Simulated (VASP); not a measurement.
Crystal: Ta3H.

```
Ta H
1.0
     0.00000    3.02810    3.02810
     3.02810    0.00000    3.02810
     3.02810    3.02810    0.00000
Ta H
3 1
Direct
  0.25000 0.25000 0.25000
  0.75000 0.75000 0.75000
  0.00000 0.00000 0.00000
  0.50000 0.50000 0.50000
```

The cell was generated, and may not be a known phase.

| Item | Value |
| --- | --- |
| Program | VASP 6.6.1 |
| Task | relaxation of cell and atoms |
| Functional | PBE |
| Potentials or basis | VASP PAW PBE potentials, release 64 (Ta_pv, H) |
| Cutoff | 500 eV |
| k mesh | 6 × 6 × 6 |
| Occupations | gaussian, width 0.1 eV |
| Spin | no spin polarisation |

At the start: pressure 30.4 GPa; volume 13.88 Å³/atom.

Question: Where does the relaxation end?

Answer: Over 4 steps the energy falls by 187.9 meV/atom and the volume is 16.11 Å³/atom (+16.0 %); space group Fm-3m (No. 225, to 0.1 Å) before and after.

Step by step:
| step | energy change (eV) | largest force (eV/Å) | pressure (GPa) | volume (Å³) |
| --- | --- | --- | --- | --- |
| 1 | 0.0000 | 0.0000 | 30.37 | 55.53 |
| 2 | 0.4681 | 0.0000 | -21.52 | 79.48 |
| 3 | -0.7501 | 0.0000 | -1.11 | 64.83 |
| 4 | -0.7517 | 0.0000 | -0.15 | 64.43 |

Final structure:
```
Ta H
1.0
     0.00000    3.18187    3.18187
     3.18187    0.00000    3.18187
     3.18187    3.18187    0.00000
Ta H
3 1
Direct
  0.25000 0.25000 0.25000
  0.75000 0.75000 0.75000
  0.00000 0.00000 0.00000
  0.50000 0.50000 0.50000
```

Caveat: the volume moved by over 15 % at a fixed basis, so the end points are rough.

The PBE cell relaxation behind this (4 atoms in its input) took 62 s (wall time) on one MPI rank of Intel Xeon 8481C. Command: `mpirun -np 1 vasp_std > vasp.out`. The host was shared with other jobs, which can slow a run.
